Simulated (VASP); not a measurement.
# Ge (Fd-3m) in VASP: further runs

Runs on Ge. Level: PBE. Tasks: single point, relaxation of cell and atoms.

Everything below comes from runs of VASP 6.6.1. Logs are shortened: lines on timing, memory, paths and dates and some standing lists are left out, and cuts for length are marked.

## (1) The cell of the first run

The structure is cubic, space group Fd-3m (No. 227). The conventional cell has a = 5.761 Å, b = 5.761 Å, c = 5.761 Å, α = 90.00°, β = 90.00°, γ = 90.00°. Ge (site symmetry -43m) has 4 Ge at 2.49 Å within 3.3 Å.

## (2) Single point, PBE

The input, INCAR:

```
SYSTEM = Ge
  PREC = Accurate
  ENCUT = 520
  EDIFF = 1E-6
  ISMEAR = 0
  SIGMA = 0.1
  LREAL = .False.
  LASPH = .True.
  NELM = 60
  ALGO = Normal
  ISIF = 2
  LWAVE = .False.
  LCHARG = .False.
  GGA = PE
  NBANDS = 21
```

The input, KPOINTS:

```
regular mesh
0
Gamma
  12 12 12
  0 0 0
```

The input, POSCAR:

```
Ge
1.0
    0.0000000000      2.8806361301      2.8806361301
    2.8806361301      0.0000000000      2.8806361301
    2.8806361301      2.8806361301      0.0000000000
Ge
2
Direct
    0.0000000000      0.0000000000      0.0000000000
    0.2500000000      0.2500000000      0.2500000000
```

Potentials or basis: VASP PAW PBE potentials, release 64 (Ge_d).

Started as:

```
$ cat potpaw_PBE.64/Ge_d/POTCAR > POTCAR
$ mpirun -np 1 vasp_std > vasp.out
```

OUTCAR:

```text
SYSTEM = Ge
   PREC = Accurate
   ENCUT = 520
   EDIFF = 1E-6
   ISMEAR = 0
   LREAL = .False.
   LASPH = .True.
   NELM = 60
   ISIF = 2
   GGA = PE

 ion  position               nearest neighbor table
   1  0.000  0.000  0.000-   2 2.49   2 2.49   2 2.49   2 2.49
   2  0.250  0.250  0.250-   1 2.49   1 2.49   1 2.49   1 2.49

  LATTYP: Found a face centered cubic cell.
 ALAT       =     5.7612722602

  Lattice vectors:

 A1 = (   0.0000000000,   2.8806361301,   2.8806361301)
 A2 = (   2.8806361301,   0.0000000000,   2.8806361301)
 A3 = (   2.8806361301,   2.8806361301,   0.0000000000)

Analysis of symmetry for initial positions (statically):
=====================================================================
 Subroutine PRICEL returns:
 Original cell was already a primitive cell.

 Routine SETGRP: Setting up the symmetry group for a
 face centered cubic supercell.

 Subroutine GETGRP returns: Found 48 space group operations
 (whereof 24 operations were pure point group operations)
 out of a pool of 48 trial point group operations.

The static configuration has the point symmetry T_d .
 The point group associated with its full space group is O_h .

Analysis of symmetry for dynamics (positions and initial velocities):
=====================================================================
 Subroutine PRICEL returns:
 Original cell was already a primitive cell.

 Routine SETGRP: Setting up the symmetry group for a
 face centered cubic supercell.

 Subroutine GETGRP returns: Found 48 space group operations
 (whereof 24 operations were pure point group operations)
 out of a pool of 48 trial point group operations.

The dynamic configuration has the point symmetry T_d .
 The point group associated with its full space group is O_h .

 Subroutine INISYM returns: Found 48 space group operations
 (whereof 24 operations are pure point group operations),
 and found     1 'primitive' translations

----------------------------------------------------------------------------------------

                                     Primitive cell

  volume of cell :      47.8074

  direct lattice vectors                    reciprocal lattice vectors
     0.000000000  2.880636130  2.880636130    -0.173572773  0.173572773  0.173572773
     2.880636130  0.000000000  2.880636130     0.173572773 -0.173572773  0.173572773
     2.880636130  2.880636130  0.000000000     0.173572773  0.173572773 -0.173572773

  length of vectors
     4.073834683  4.073834683  4.073834683     0.300636861  0.300636861  0.300636861

  position of ions in fractional coordinates (direct lattice)
     0.000000000  0.000000000  0.000000000
     0.250000000  0.250000000  0.250000000

  ion indices of the primitive-cell ions
   primitive index   ion index
                 1           1
                 2           2

----------------------------------------------------------------------------------------

 KPOINTS: regular mesh

Automatic generation of k-mesh.
 Grid dimensions read from file:
 generate k-points for:   12   12   12

 Generating k-lattice:

  Cartesian coordinates                     Fractional coordinates (reciprocal lattice)
    -0.014464398  0.014464398  0.014464398     0.083333333  0.000000000  0.000000000
     0.014464398 -0.014464398  0.014464398     0.000000000  0.083333333  0.000000000
     0.014464398  0.014464398 -0.014464398     0.000000000  0.000000000  0.083333333

  Length of vectors
     0.025053072  0.025053072  0.025053072

  Shift w.r.t. Gamma in fractional coordinates (k-lattice)
     0.000000000  0.000000000  0.000000000

 Subroutine IBZKPT returns following result:
 ===========================================

 Found     72 irreducible k-points:

 Following reciprocal coordinates:
            Coordinates               Weight
  0.000000  0.000000  0.000000      1.000000
  0.083333  0.000000  0.000000      8.000000
  0.166667  0.000000  0.000000      8.000000
  0.250000  0.000000  0.000000      8.000000
  0.333333  0.000000  0.000000      8.000000
  0.416667  0.000000  0.000000      8.000000
[... 16 lines left out ...]
  0.500000  0.166667  0.000000     24.000000
 -0.416667  0.166667  0.000000     24.000000
 [... further k-points ...]
   k-points           NKPTS =     72   k-points in BZ     NKDIM =     72   number of bands    NBANDS=     21
   number of dos      NEDOS =    301   number of ions     NIONS =      2
   total plane-waves  NPLWV =  27000
   dimension x,y,z NGX =    30 NGY =   30 NGZ =   30
   dimension x,y,z NGXF=    60 NGYF=   60 NGZF=   60
   ions per type =               2
   NGX,Y,Z   is equivalent  to a cutoff of  12.24, 12.24, 12.24 a.u.
   NGXF,Y,Z  is equivalent  to a cutoff of  24.48, 24.48, 24.48 a.u.
 SYSTEM =  Ge
   PREC   = accura    normal or accurate (medium, high low for compatibility)
   ISTART =      0    job   : 0-new  1-cont  2-samecut
   ICHARG =      2    charge: 1-file 2-atom 10-const
   ISPIN  =      1    spin polarized calculation?
   LNONCOLLINEAR =      F non collinear calculations
   LSORBIT =      F    spin-orbit coupling
   LASPH  =      T    aspherical Exc in radial PAW
   ENCUT  =  520.0 eV  38.22 Ry    6.18 a.u.   7.57  7.57  7.57*2*pi/ulx,y,z
   NELM   =     60;   NELMIN=  2; NELMDL= -5     # of ELM steps
   EDIFF  = 0.1E-05   stopping-criterion for ELM
   LREAL  =      F    real-space projection
   EDIFFG = 0.1E-04   stopping-criterion for IOM
   NSW    =      0    number of steps for IOM
   IBRION =     -1    ionic relax: 0-MD 1-quasi-New 2-CG
   NFREE  =      0    steps in history (QN), initial steepest desc. (CG)
   ISIF   =      2    stress and relaxation
   ISYM   =      2    0-nonsym 1-usesym 2-fastsym
   POTIM  = 0.5000    time-step for ionic-motion
   TEBEG  =    0.0;   TEEND  =   0.0 temperature during run
   PSTRESS=    0.0 pullay stress
   NELECT =      28.0000    total number of electrons
   NUPDOWN=      -1.0000    fix difference up-down
   EMIN   =  10.00;   EMAX   =-10.00  energy-range for DOS
   EFERMI =   0.00;   METHOD = LEGACY
   ISMEAR =     0;   SIGMA  =   0.10  broadening in eV -4-tet -1-fermi 0-gaus
   EFERMI_NEDOS =   21; number of points for ismear=-14 and -15
   IALGO  =     38    algorithm
   IMIX   =      4    mixing-type and parameters
     AMIX     =   0.40;   BMIX     =  1.00
     AMIX_MAG =   1.60;   BMIX_MAG =  1.00
  volume/ion in A,a.u.               =      23.90       161.31
  Fermi-wavevector in a.u.,A,eV,Ry     =   1.369712  2.588379 25.526021  1.876110
  Thomas-Fermi vector in A             =   2.495562
   LORBIT       =      0    0 simple, 1 ext, 2 COOP (PROOUT), +10 PAW based schemes
   GGA     = PE    functional components
   LHFCALC =     F    Hartree Fock is set to
   AEXX    =    0.0000 exact exchange contribution
   IVDW    =     0    specifies the selected vdW correction
   LEPSILON=     F    determine dielectric tensor
   LRPA    =     F    only Hartree local field effects (RPA)
 non-spin polarized calculation
 Gauss-broadening in eV      SIGMA  =   0.10
  energy-cutoff  :      520.00
  volume of cell :       47.81
 maximum number of plane-waves:      1308
   NGX = 15   NGY = 15   NGZ = 15

 number of electron      27.9999979 magnetization

 Free energy of the ion-electron system (eV)
  ---------------------------------------------------
  ext. energy  EPLUGINS =         0.00000000
  ---------------------------------------------------
  free energy    TOTEN  =        -9.03612454 eV

  energy without entropy =       -9.03568056  energy(sigma->0) =       -9.03590255

 E-fermi :   4.4561     XC(G=0):  -9.6697

 val. band max:        4.3223914584   @ k =   0.0833   0.0000   0.0000
 cond. band min:       4.4767396249   @ k =   0.0000   0.0000   0.0000
 fundamental gap:      0.1543481665
 Fermi energy:         4.4560655571

 k-point     1 :       0.0000    0.0000    0.0000
  band No.  band energies     occupation
      1     -20.2692      2.00000
      2     -20.2692      2.00000
      3     -20.2692      2.00000
      4     -20.2370      2.00000
      5     -20.2370      2.00000
      6     -20.0541      2.00000
[... 13 lines left out ...]
     20      13.8153      0.00000
     21      13.8153      0.00000

 k-point     2 :       0.0833    0.0000    0.0000
  band No.  band energies     occupation
      1     -20.2728      2.00000
      2     -20.2728      2.00000
      3     -20.2682      2.00000
      4     -20.2321      2.00000
      5     -20.2321      2.00000
      6     -20.0607      2.00000
[... 13 lines left out ...]
     20      13.2874      0.00000
     21      13.2874      0.00000

 k-point     3 :       0.1667    0.0000    0.0000
  band No.  band energies     occupation
      1     -20.2794      2.00000
      2     -20.2794      2.00000
      3     -20.2654      2.00000
      4     -20.2222      2.00000
      5     -20.2222      2.00000
      6     -20.0700      2.00000
[... 13 lines left out ...]
     20      12.7546      0.00000
     21      12.7546      0.00000

 k-point     4 :       0.2500    0.0000    0.0000
  band No.  band energies     occupation
      1     -20.2849      2.00000
      2     -20.2849      2.00000
      3     -20.2615      2.00000
      4     -20.2126      2.00000
      5     -20.2126      2.00000
      6     -20.0778      2.00000
[... 13 lines left out ...]
     20      12.7246      0.00000
     21      12.7246      0.00000

 k-point     5 :       0.3333    0.0000    0.0000
  band No.  band energies     occupation
      1     -20.2884      2.00000
      2     -20.2884      2.00000
      3     -20.2575      2.00000
      4     -20.2056      2.00000
      5     -20.2056      2.00000
      6     -20.0829      2.00000
[... 13 lines left out ...]
     20      13.3176      0.00000
     21      13.3176      0.00000
[... 382 lines left out ...]
     20      14.0022      0.00000
     21      14.5824      0.00000

 k-point    22 :       0.4167    0.1667    0.0000
  band No.  band energies     occupation
      1     -20.3013      2.00000
      2     -20.2906      2.00000
      3     -20.2482      2.00000
      4     -20.1970      2.00000
      5     -20.1793      2.00000
      6     -20.1222      2.00000
[... 13 lines left out ...]
     20      14.2938      0.00000
     21      15.3957      0.00000

 k-point    23 :       0.5000    0.1667    0.0000
  band No.  band energies     occupation
      1     -20.3048      2.00000
      2     -20.2936      2.00000
      3     -20.2388      2.00000
      4     -20.1894      2.00000
      5     -20.1822      2.00000
      6     -20.1164      2.00000
[... 13 lines left out ...]
     20      15.1340      0.00000
     21      15.4462      0.00000

 k-point    24 :      -0.4167    0.1667    0.0000
  band No.  band energies     occupation
      1     -20.3050      2.00000
      2     -20.2957      2.00000
      3     -20.2340      2.00000
      4     -20.1901      2.00000
      5     -20.1839      2.00000
      6     -20.1048      2.00000
[... 13 lines left out ...]
     20      13.9729      0.00000
     21      14.5865      0.00000

 [... further k-points ...]

------------------------ aborting loop because EDIFF is reached ----------------------------------------

  FORCE on cell =-STRESS in cart. coord.  units (eV):
  Direction    XX          YY          ZZ          XY          YZ          ZX
  --------------------------------------------------------------------------------------
  -------------------------------------------------------------------------------------
  Total       -0.0168063     -0.0168063     -0.0168063      0.0000000      0.0000000     -0.0000000
  in kB       -0.5632320     -0.5632320     -0.5632320      0.0000000      0.0000000     -0.0000000
  external PRESSURE =      -0.5632320 kB  Pullay stress =       0.0000000 kB

 VOLUME and BASIS-vectors are now :
 -----------------------------------------------------------------------------
  energy-cutoff  :      520.00
  volume of cell :       47.81
      direct lattice vectors                 reciprocal lattice vectors
     0.000000000  2.880636130  2.880636130    -0.173572773  0.173572773  0.173572773
     2.880636130  0.000000000  2.880636130     0.173572773 -0.173572773  0.173572773
     2.880636130  2.880636130  0.000000000     0.173572773  0.173572773 -0.173572773

 POSITION                                       TOTAL-FORCE (eV/Angst)
 -----------------------------------------------------------------------------------
      0.00000      0.00000      0.00000         0.000000      0.000000      0.000000
      1.44032      1.44032      1.44032        -0.000000     -0.000000     -0.000000
 -----------------------------------------------------------------------------------
    total drift:                                0.000000     -0.000000      0.000000

  FREE ENERGIE OF THE ION-ELECTRON SYSTEM (eV)
  ---------------------------------------------------
  free  energy   TOTEN  =        -9.0361245379 eV

  energy  without entropy=       -9.0356805619  energy(sigma->0) =       -9.03590255
```

It took 84 s on 1 thread of Intel Xeon 8259CL, shared host; peak memory 0.2 GiB.

Results:

```
Free energy            : -9.0361 eV
Pressure               : -0.1 GPa
Band gap on the k mesh : zero (filled and empty bands touch)
```

Caveat: semilocal functionals underestimate gaps, so a narrow gap can read as zero.

(Continued in part 2 of 2.)
